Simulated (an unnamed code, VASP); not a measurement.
One calculation of MoH5, two programs

```
H Mo
1.0
     2.72713    0.00000    0.00000
     0.00000    2.72713    0.00000
     0.00000    0.00000    7.72601
H Mo
5 1
Direct
  0.36528 0.00000 0.53254
  0.63472 0.00000 0.53254
  0.00000 0.36528 0.53254
  0.00000 0.63472 0.53254
  0.50000 0.50000 0.84940
  0.50000 0.50000 0.06591
```

Alike in both runs: task relaxation of cell and atoms; functional PBE; k mesh 14 × 14 × 6; occupations gaussian, width 0.1 eV; no spin polarisation.

```csv
,VASP,unnamed code
version,VASP 6.6.1,unnamed code
potentials or method,"VASP PAW PBE potentials, release 64 (H, Mo_sv)","scalar-relativistic, plane waves, PAW"
plane-wave cutoff (eV),600,420
valence electrons in the cell,19,19
```

|  | VASP | unnamed code | unnamed code less VASP |
| --- | --- | --- | --- |
| gap on the k mesh at the Fermi level, each at its own relaxed structure (eV) | none | none | - |
| relaxed volume (Å³/atom) | 9.66 | 9.80 | +0.137 |
| relaxed length of the cell vector where the two differ most in proportion (Å) | 7.724 | 7.831 | +0.1070 |

A gap of «none» marks a metal or a gap that the smearing closes.

Run times:

- unnamed code: 170 s of wall time on 1 thread of an Intel Xeon at 2.5 GHz (Skylake/Cascade Lake), started by `dft run input.yaml --threads 1 --pin off --max-ram 2560MiB --backend cpu --events-out ev --progress --plain --runs-dir out`.

Each run was timed once on a host shared with other jobs, which can slow it. The unnamed code's time covers its whole relaxation, of 7 steps. The unnamed code was a development build.
